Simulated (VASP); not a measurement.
## PbO: relaxation of cell and atoms with PBE

PbO:

```xyz
4
Lattice="3.4958 0.0000 0.0000 -1.7479 3.0274 0.0000 0.0000 0.0000 4.3695" Properties=species:S:1:pos:R:3 pbc="T T T"
Pb    0.0000    2.0183    1.0924
Pb    1.7479    1.0091    3.2771
O     1.7479    1.0091    1.0924
O     0.0000    2.0183    3.2771
```

| Property | Result |
| --- | --- |
| Program | VASP 6.6.1 |
| Task | relaxation of cell and atoms |
| Functional | PBE |
| Potentials or basis | VASP PAW PBE potentials, release 64 (Pb_d, O) |
| Cutoff | 600 eV |
| k mesh | 12 × 12 × 6 |
| Occupations | fermi-dirac, width 0.02 eV |
| Spin | no spin polarisation |
| Dipole correction | no |
| Further INCAR settings | ALGO = Normal; EDIFF = 1e-06; IBRION = 2; EDIFFG = -0.005; NSW = 80; ISIF = 3 |

```yaml
Relaxed_volume: 20.80 Å³/atom
Relaxed_cell: a = 4.264 Å, b = 4.264 Å, c = 5.284 Å, α = 90.00°, β = 90.00°, γ = 120.00°
Space_group_after_relaxing_to_0.1_Å: P6_3/mmc (No. 194)
Energy_gained_by_relaxing: 2865.0 meV/atom
Ionic_steps: 11
Pressure_after_relaxing: 0.0 GPa
Band_gap_on_the_k_mesh: 1.29 eV
```

The path:
| step | energy change (eV) | largest force (eV/Å) | pressure (GPa) | volume (Å³) |
| --- | --- | --- | --- | --- |
| 1 | 0.0000 | 0.0000 | 160.34 | 46.24 |
| 2 | 0.4290 | 0.0000 | -29.60 | 174.93 |
| 3 | -11.2771 | 0.0000 | -7.23 | 90.81 |
| 4 | -11.4244 | 0.0000 | -3.40 | 86.42 |
| 5 | -11.4596 | 0.0000 | 0.07 | 83.11 |
| 6 | -11.4573 | 0.0000 | -0.92 | 84.00 |
| 7 | -11.4590 | 0.0000 | 0.53 | 82.72 |
| 8 | -11.4597 | 0.0000 | 0.03 | 83.16 |
| 9 | -11.4597 | 0.0000 | 0.00 | 83.18 |
| 10 | -11.4598 | 0.0000 | -0.02 | 83.19 |
| 11 | -11.4598 | 0.0000 | -0.02 | 83.19 |

Final structure:
```cif
data_structure
_symmetry_space_group_name_H-M 'P 1'
_symmetry_Int_Tables_number 1
_cell_length_a 4.2638
_cell_length_b 4.2638
_cell_length_c 5.2838
_cell_angle_alpha 90.000
_cell_angle_beta 90.000
_cell_angle_gamma 120.000
_cell_volume 83.19
loop_
_atom_site_label
_atom_site_type_symbol
_atom_site_fract_x
_atom_site_fract_y
_atom_site_fract_z
_atom_site_occupancy
Pb1 Pb 0.33333 0.66667 0.25000 1
Pb2 Pb 0.66667 0.33333 0.75000 1
O1 O 0.66667 0.33333 0.25000 1
O2 O 0.33333 0.66667 0.75000 1
```

Levels at points of the mesh, in eV from the valence-band top:
| k point | band 18 | band 19 | band 20 | band 21 | band 22 | band 23 |
| --- | --- | --- | --- | --- | --- | --- |
| (0.00, 0.00, 0.00) | -2.52 | -2.51 | -2.51 | 3.88 | 4.16 | 4.16 |
| (0.50, 0.00, 0.00) | -2.94 | -1.77 | -1.29 | 1.85 | 3.95 | 4.52 |
| (0.00, 0.00, 0.50) | -2.88 | -1.50 | -1.50 | 3.24 | 3.24 | 4.12 |
| (0.50, 0.00, 0.50) | -2.61 | -0.71 | -0.71 | 1.40 | 1.40 | 4.23 |

Run time: 15 min on 1 thread of Intel(R) Xeon(R) Platinum 8375C CPU @ 2.90GHz (Ice Lake) (shared host), peak memory 0.24 GiB.

Caveat: the volume moved by over 15 % at a fixed basis, so the end points are rough; spin-orbit coupling is left out, which moves the levels of the heavy elements. A k mesh can miss the band edges.
